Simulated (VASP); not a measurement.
Here is a VASP 6.6.1 calculation.

File INCAR:

```
SYSTEM = KB3H8
ALGO = Normal ; EDIFF = 1E-8
ENCUT = 520 ; GGA = PE
ISIF = 2 ; ISMEAR = -1
LASPH = .True. ; LCHARG = .False.
LEFG = .True. ; LREAL = Auto
LWAVE = .False. ; NBANDS = 44
NELM = 60 ; PREC = Accurate
SIGMA = 0.05
```

The input KPOINTS:

```
k-points
0
Gamma
  6 6 4
  0 0 0
```

Contents of POSCAR:

```
KB3H8
1.0
    3.7128150000     -4.0404300000      0.0000000000
    3.7128150000      4.0404300000      0.0000000000
    0.0000000000      0.0000000000      8.1959500000
K B H
2 6 16
Direct
    0.6699800000      0.3300200000      0.7500000000
    0.3300200000      0.6699800000      0.2500000000
    0.2787000000      0.7213000000      0.6403900000
    0.7213000000      0.2787000000      0.1403900000
    0.7213000000      0.2787000000      0.3596100000
    0.2787000000      0.7213000000      0.8596100000
    0.0893000000      0.9107000000      0.7500000000
    0.9107000000      0.0893000000      0.2500000000
    0.2013100000      0.5223100000      0.5891900000
    0.7986900000      0.4776900000      0.0891900000
    0.5223100000      0.2013100000      0.4108100000
    0.4776900000      0.7986900000      0.9108100000
    0.7986900000      0.4776900000      0.4108100000
    0.2013100000      0.5223100000      0.9108100000
    0.4776900000      0.7986900000      0.5891900000
    0.5223100000      0.2013100000      0.0891900000
    0.1356000000      0.8644000000      0.5768600000
    0.8644000000      0.1356000000      0.0768600000
    0.8644000000      0.1356000000      0.4231400000
    0.1356000000      0.8644000000      0.9231400000
    0.8710700000      0.8550700000      0.7500000000
    0.1289300000      0.1449300000      0.2500000000
    0.8550700000      0.8710700000      0.2500000000
    0.1449300000      0.1289300000      0.7500000000
```

Potentials or basis: VASP PAW PBE potentials, release 64 (K_sv, B, H).

The run is started by

```sh
$ cat potpaw_PBE.64/K_sv/POTCAR potpaw_PBE.64/B/POTCAR potpaw_PBE.64/H/POTCAR > POTCAR
$ mpirun -np 1 vasp_std > vasp.out
```

Q: What does it give for the pressure?

A: 0.0 GPa.

Q: Estimate the largest force.

A: 0.059 eV/Å.

Q: What does it give for the band gap on the k mesh?

A: 5.68 eV (least direct gap 5.87 eV).

Stress tensor (GPa, compression positive):
```
 0.14  0.00  0.00
 0.00 -0.05  0.00
 0.00  0.00 -0.05
```

Caveat: without QUAD_EFG the Cq values of the log hold for a quadrupole moment of 1 mb, not for the nuclei. A k mesh can miss the band edges.

Run time: the VASP run behind this (24 atoms in its input) took 13 min of wall time on one MPI rank of Intel Xeon 8481C. The host was shared with other jobs, which can slow a run.
